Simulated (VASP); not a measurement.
The system is BiH.

```
Bi H
1.0
     3.76486    0.00000    0.00000
    -1.88243    3.26047    0.00000
     0.00000    0.00000    3.52306
Bi H
1 1
Direct
  0.00000 0.00000 0.00000
  0.66667 0.33333 0.00000
```

The cell was generated, and may not be a known phase.

```yaml
Program: VASP 6.6.1
Task: relaxation of cell and atoms
Functional: PBE
Potentials_or_basis: VASP PAW PBE potentials, release 64 (Bi_d, H)
Cutoff: 500 eV
k_mesh: 6 × 6 × 6
Occupations: gaussian, width 0.1 eV
Spin: no spin polarisation
```

At the start: pressure -0.8 GPa; volume 21.62 Å³/atom.

How do energy, volume and symmetry change on relaxing?

Over 3 steps the energy falls by 39.4 meV/atom and the volume is 20.68 Å³/atom (-4.3 %); space group P-6m2 (No. 187, to 0.1 Å) before and after.

The path:
| step | energy change (eV) | largest force (eV/Å) | pressure (GPa) | volume (Å³) |
| --- | --- | --- | --- | --- |
| 1 | 0.0000 | 0.0000 | -0.76 | 43.25 |
| 2 | -0.0381 | 0.0000 | -0.70 | 42.59 |
| 3 | -0.0789 | 0.0000 | 0.08 | 41.37 |

Final structure:
```
Bi H
1.0
     3.85065    0.00000    0.00000
    -1.92532    3.33476    0.00000
     0.00000    0.00000    3.22170
Bi H
1 1
Direct
  0.00000 0.00000 0.00000
  0.66667 0.33333 0.00000
```

Cost: the PBE cell relaxation behind this (2 atoms in its input) took 22 s on one MPI rank of Intel Xeon (Emerald Rapids). The command was `mpirun -np 1 vasp_std > vasp.out`. The host was shared with other jobs, which can slow a run.
